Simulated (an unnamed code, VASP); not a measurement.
## One calculation of Pb, two programs

```
Pb
1.0
    -1.86293    1.86293    2.23552
     1.86293   -1.86293    2.23552
     1.86293    1.86293   -2.23552
Pb
1
Cartesian
  0.0000 0.0000 0.0000
```

Alike in both runs: task single point; functional PBEsol; k mesh 18 × 18 × 18; occupations gaussian, width 0.15 eV; no spin polarisation.

```csv
,VASP,unnamed code
version,VASP 6.6.1,unnamed code
potentials or method,"VASP PAW PBE potentials, release 64 (Pb_d)","scalar-relativistic, plane waves, PAW"
plane-wave cutoff (eV),520,420
valence electrons in the cell,14,14
```

|  | VASP | unnamed code | unnamed code less VASP |
| --- | --- | --- | --- |
| gap on the k mesh at the Fermi level (eV) | none | none | - |
| pressure (GPa) | -1.5 | -1.4 | +0.02 |
| traceless stress, the component that is largest in VASP (GPa) | 0.86 | 0.86 | -0.002 |

VASP's potentials were made for PBE, not for PBEsol. A gap of «none» marks a metal or a gap that the smearing closes.

Spin-orbit coupling is off throughout.
